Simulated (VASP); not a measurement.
# KTaO3 (Pm-3m) in VASP: vibrations by perturbation theory with PBEsol

Aim: the vibrations by perturbation theory of KTaO3 with PBEsol.

All numbers are computed with VASP 6.6.1; they aren't measurements. Logs are shortened: lines on timing, memory, paths and dates and some standing lists are left out, and cuts for length are marked.

## (1) The cell of the first run

Symmetry: Pm-3m, No. 221, cubic system. The conventional cell has a = 3.988 Å, b = 3.988 Å, c = 3.988 Å, α = 90.00°, β = 90.00°, γ = 90.00°. K (site symmetry m-3m) has 12 O at 2.82 Å and 8 Ta at 3.45 Å within 3.7 Å. Within 2.6 Å of Ta (site symmetry m-3m) lie 6 O at 1.99 Å. Within 2.6 Å of O (site symmetry 4/mmm) lie 2 Ta at 1.99 Å.

## (2) Vibrations by perturbation theory, PBEsol

Input file INCAR:

```
SYSTEM = KTaO3
  PREC = Accurate
  ENCUT = 600
  EDIFF = 1E-8
  ISMEAR = 0
  SIGMA = 0.01
  LREAL = .False.
  LASPH = .True.
  NELM = 120
  ALGO = Normal
  ISIF = 2
  LWAVE = .False.
  LCHARG = .False.
  GGA = PS
  NBANDS = 27
  IBRION = 8
  NSW = 1
  GGA_COMPAT = .False.
```

Input file KPOINTS:

```
Automatic mesh
0
Gamma
  6 6 6
  0 0 0
```

Input file POSCAR:

```
KTaO3
1.0
    3.9883000000      0.0000000000      0.0000000000
    0.0000000000      3.9883000000      0.0000000000
    0.0000000000      0.0000000000      3.9883000000
K Ta O
1 1 3
Direct
    0.5000000000      0.5000000000      0.5000000000
    0.0000000000      0.0000000000      0.0000000000
    0.5000000000      0.0000000000      0.0000000000
    0.0000000000      0.5000000000      0.0000000000
    0.0000000000      0.0000000000      0.5000000000
```

Potentials or basis: VASP PAW PBE potentials, release 64 (K_sv, Ta_pv, O).

Run with:

```bash
> cat potpaw_PBE.64/K_sv/POTCAR potpaw_PBE.64/Ta_pv/POTCAR potpaw_PBE.64/O/POTCAR > POTCAR
> mpirun -np 1 vasp_std > vasp.out
```

OUTCAR:

```text
SYSTEM = KTaO3
   PREC = Accurate
   ENCUT = 600
   EDIFF = 1E-8
   ISMEAR = 0
   LREAL = .False.
   LASPH = .True.
   NELM = 120
   ISIF = 2
   GGA = PS
   IBRION = 8
   NSW = 1

 ion  position               nearest neighbor table
   1  0.500  0.500  0.500-   3 2.82   4 2.82   5 2.82   3 2.82   4 2.82   3 2.82   5 2.82   3 2.82
                             4 2.82   5 2.82   4 2.82   5 2.82   2 3.45   2 3.45   2 3.45   2 3.45
   2  0.000  0.000  0.000-   3 1.99   4 1.99   5 1.99   5 1.99   4 1.99   3 1.99   1 3.45   1 3.45
                             1 3.45   1 3.45   1 3.45   1 3.45   1 3.45   1 3.45
   3  0.500  0.000  0.000-   2 1.99   2 1.99   1 2.82   1 2.82   1 2.82   1 2.82
   4  0.000  0.500  0.000-   2 1.99   2 1.99   1 2.82   1 2.82   1 2.82   1 2.82
   5  0.000  0.000  0.500-   2 1.99   2 1.99   1 2.82   1 2.82   1 2.82   1 2.82

  LATTYP: Found a simple cubic cell.
 ALAT       =     3.9883000000

  Lattice vectors:

 A1 = (   3.9883000000,   0.0000000000,   0.0000000000)
 A2 = (   0.0000000000,   3.9883000000,   0.0000000000)
 A3 = (   0.0000000000,   0.0000000000,   3.9883000000)

Analysis of symmetry for initial positions (statically):
=====================================================================
 Subroutine PRICEL returns:
 Original cell was already a primitive cell.

 Routine SETGRP: Setting up the symmetry group for a
 simple cubic supercell.

 Subroutine GETGRP returns: Found 48 space group operations
 (whereof 48 operations were pure point group operations)
 out of a pool of 48 trial point group operations.

The static configuration has the point symmetry O_h .

Analysis of symmetry for dynamics (positions and initial velocities):
[... 818 lines left out ...]
  energy without entropy =       -0.36817644

------------------------ aborting loop because EDIFF is reached ----------------------------------------

 INTERNAL STRAIN TENSOR  FOR ION    3  DIRECTION 2   (eV/Angst):
 -----------------------------------------------------------------------------
    -0.02947  0.00000  0.00000
     0.00000  0.01875  0.00000
     0.00000  0.00000  0.00200

 INTERNAL STRAIN TENSOR FOR ION    5 for displacements in x,y,z  (eV/Angst):
          X           Y           Z          XY          YZ          ZX
  --------------------------------------------------------------------------------
  x     0.00000     0.00000     0.00000     0.00000     0.00000     0.00000
  y     0.00000     0.00000     0.00000     0.00000     0.00000     0.00000
  z     0.00000     0.00000     0.00000     0.00000     0.00000     0.00000

 SECOND DERIVATIVES (NOT SYMMETRIZED)
 ------------------------------------
               1X          1Y          1Z          2X          2Y          2Z          3X          3Y          3Z          4X          4Y          4Z          5X          5Y          5Z
  1X    -3.898536   -0.000000    0.000000    2.286676   -0.000000    0.000000    0.707184   -0.000000    0.000000    0.452338    0.000000   -0.000000    0.452338    0.000000    0.000000
  1Y    -0.000000   -3.898536   -0.000000   -0.000000    2.286676    0.000000    0.000000    0.452338   -0.000000   -0.000000    0.707184   -0.000000    0.000000    0.452338   -0.000000
  1Z    -0.000000   -0.000000   -3.898536    0.000000    0.000000    2.286676   -0.000000   -0.000000    0.452338   -0.000000   -0.000000    0.452338    0.000000    0.000000    0.707184
  2X     2.282259   -0.000000    0.000000   -2.280869   -0.000000    0.000000    0.776382    0.000000   -0.000000   -0.388886    0.000000   -0.000000   -0.388886    0.000000   -0.000000
  2Y     0.000000    2.282259    0.000000    0.000000   -2.280869   -0.000000   -0.000000   -0.388886    0.000000    0.000000    0.776382   -0.000000   -0.000000   -0.388886    0.000000
  2Z    -0.000000   -0.000000    2.282259    0.000000    0.000000   -2.280869   -0.000000   -0.000000   -0.388886   -0.000000   -0.000000   -0.388886    0.000000    0.000000    0.776382
  3X     0.710098   -0.000000    0.000000    0.789016   -0.000000   -0.000000  -12.000702   -0.000000    0.000000    5.250794    0.000000   -0.000000    5.250794   -0.000000   -0.000000
  3Y     0.000000    0.457282    0.000000    0.000000   -0.382060    0.000000    0.000000   -4.582031    0.000000    0.000000    5.252515    0.000000    0.000000   -0.745706    0.000000
  3Z     0.000000    0.000000    0.457282    0.000000    0.000000   -0.382060    0.000000    0.000000   -4.582031    0.000000    0.000000   -0.745706    0.000000    0.000000    5.252515
  4X     0.457282    0.000000    0.000000   -0.382060    0.000000    0.000000    5.252515    0.000000    0.000000   -4.582031    0.000000    0.000000   -0.745706    0.000000    0.000000
  4Y    -0.000000    0.710098    0.000000    0.000000    0.789016   -0.000000   -0.000000    5.250794   -0.000000   -0.000000  -12.000702    0.000000   -0.000000    5.250794    0.000000
  4Z     0.000000    0.000000    0.457282    0.000000    0.000000   -0.382060    0.000000    0.000000   -0.745706    0.000000    0.000000   -4.582031    0.000000    0.000000    5.252515
  5X     0.457282    0.000000    0.000000   -0.382060    0.000000    0.000000    5.252515    0.000000    0.000000   -0.745706    0.000000    0.000000   -4.582031    0.000000    0.000000
  5Y     0.000000    0.457282    0.000000    0.000000   -0.382060    0.000000    0.000000   -0.745706    0.000000    0.000000    5.252515    0.000000    0.000000   -4.582031    0.000000
  5Z     0.000000    0.000000    0.710098   -0.000000    0.000000    0.789016    0.000000   -0.000000    5.250794   -0.000000   -0.000000    5.250794    0.000000    0.000000  -12.000702

 Eigenvectors and eigenvalues of the dynamical matrix
 ----------------------------------------------------

   1 f  =   16.025333 THz   100.690137 2PiTHz  534.547569 cm-1    66.275422 meV
             X         Y         Z           dx          dy          dz
      1.994150  1.994150  1.994150     0.009854   -0.000115    0.000000
      0.000000  0.000000  0.000000     0.016803   -0.000195    0.000000
      1.994150  0.000000  0.000000    -0.839552   -0.004463    0.000000
      0.000000  1.994150  0.000000     0.383821    0.009762   -0.000000
      0.000000  0.000000  1.994150     0.383821   -0.004463   -0.000000
[... 105 lines left out ...]
  15 f/i=    0.018079 THz     0.113595 2PiTHz    0.603058 cm-1     0.074770 meV
             X         Y         Z           dx          dy          dz
      1.994150  1.994150  1.994150    -0.046050    0.114167    0.360513
      0.000000  0.000000  0.000000    -0.099772    0.247352    0.781083
      1.994150  0.000000  0.000000    -0.029115    0.072062    0.227555
      0.000000  1.994150  0.000000    -0.029067    0.072180    0.227555
      0.000000  0.000000  1.994150    -0.029067    0.072062    0.227928

--------------------------------------------------------------------------------------------------------

 ELASTIC MODULI CONTR FROM IONIC RELAXATION (kBar)
 Direction    XX          YY          ZZ          XY          YZ          ZX
 --------------------------------------------------------------------------------
 XX           0.0000      0.0000      0.0000      0.0000      0.0000      0.0000
 YY           0.0000      0.0000      0.0000      0.0000      0.0000      0.0000
 ZZ           0.0000      0.0000      0.0000      0.0000      0.0000      0.0000
 XY           0.0000      0.0000      0.0000      0.0000      0.0000      0.0000
 YZ           0.0000      0.0000      0.0000      0.0000      0.0000      0.0000
 ZX           0.0000      0.0000      0.0000      0.0000      0.0000      0.0000
 --------------------------------------------------------------------------------
```

OSZICAR:

```text
N       E                     dE             d eps       ncg     rms          rms(c)
DAV:   1     0.341565216377E+03    0.34157E+03   -0.22182E+04  1080   0.157E+03
DAV:   2    -0.290624124112E+02   -0.37063E+03   -0.36061E+03  1265   0.428E+02
[... 109 lines left out ...]
RMM:   8    -0.368177753540E+00   -0.35223E-05   -0.13861E-06  7596   0.194E-03    0.251E-04
RMM:   9    -0.368176823052E+00    0.93049E-06   -0.44923E-07  7641   0.107E-03    0.952E-05
RMM:  10    -0.368176633647E+00    0.18941E-06   -0.77503E-08  7934   0.659E-04    0.690E-05
RMM:  11    -0.368176417752E+00    0.21589E-06   -0.79899E-08  7693   0.463E-04    0.263E-05
RMM:  12    -0.368176442210E+00   -0.24458E-07   -0.33332E-07  7952   0.352E-04    0.699E-06
RMM:  13    -0.368176435797E+00    0.64134E-08    0.59470E-08  8015   0.283E-04    0.790E-06
 Linear response finished
```

Run time: 18 min. Hardware: 1 thread of Oxide Virtual Turin-like, shared host; peak memory 0.45 GiB.

What came out:

```yaml
Highest_phonon_frequency_at_Γ_LO-TO_splitting_left_out: 535 cm⁻¹
```

Phonon frequencies in cm⁻¹ (negative: imaginary):
```csv
q point,frequencies
"(0.000, 0.000, 0.000)",-1 -1 -1 79 79 79 182 182 182 255 255 255 535 535 535
```

Caveat: spin-orbit coupling is left out, which moves the levels of the heavy elements.
